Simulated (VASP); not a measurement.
Set up this calculation in VASP 6.6.1, as the native input.

```yaml
Task: relaxation of cell and atoms
Functional: PBEsol
Potentials_or_basis: VASP PAW PBE potentials, release 64 (Gd)
Cutoff: 600 eV
k_mesh: 7 × 7 × 4
Occupations: fermi-dirac, width 0.02 eV
Spin: collinear spin, ferromagnetic start
Starting_moments: "[7.0, 7.0] μB"
Dipole_correction: no
Further_INCAR_settings: ALGO = Normal; EDIFF = 1e-06; IBRION = 2; EDIFFG = -0.01; NSW = 80; ISIF = 3
```

The structure of Gd lies in POSCAR:

```
Gd
1.0
    3.6360000000      0.0000000000      0.0000000000
   -1.8180000000      3.1488700000      0.0000000000
    0.0000000000      0.0000000000      5.7826000000
Gd
2
Direct
    0.3333333333      0.6666666667      0.2500000000
    0.6666666667      0.3333333333      0.7500000000
```

The input as run:

INCAR

```
SYSTEM = Gd
PREC = Accurate
ENCUT = 600
EDIFF = 1E-6
ISMEAR = -1
SIGMA = 0.02
LREAL = .FALSE.
LASPH = .TRUE.
NELM = 150
ALGO = Normal
ISIF = 3
LWAVE = .FALSE.
LCHARG = .FALSE.
ISPIN = 2
MAGMOM = 7 7
LORBIT = 11
LMAXMIX = 6
GGA = PS
IBRION = 2
NSW = 80
EDIFFG = -0.01
```

KPOINTS

```
Automatic mesh
0
G
  7 7 4
  0 0 0
```

Potentials or basis: VASP PAW PBE potentials, release 64 (Gd).

Run with:

```bash
$ cat potpaw_PBE.64/Gd/POTCAR > POTCAR
$ mpirun -np 1 vasp_std > vasp.out
```

It gave:

The relaxed volume is 31.17 Å³/atom. The relaxed cell is a = 3.567 Å, b = 3.567 Å, c = 5.658 Å, α = 90.00°, β = 90.00°, γ = 120.00° and the space group after relaxing (to 0.1 Å) is P6_3/mmc (No. 194). The energy gained by relaxing is 11.5 meV/atom, the ionic steps are 6 and the pressure after relaxing is 0.0 GPa. The net moment is 15.26 μB per cell. The site moments are Gd +7.01 μB and the valence electrons inside the program's atomic spheres are Gd 15.20.

Caveat: the PAW data sets were made with another functional, which shifts forces and pressure a little; semilocal functionals describe open f shells poorly, which spoils levels, moments and volumes.

Wall time 12 min on 1 thread of Intel(R) Xeon(R) Platinum 8488C (Sapphire Rapids) (shared host), peak memory 0.32 GiB.
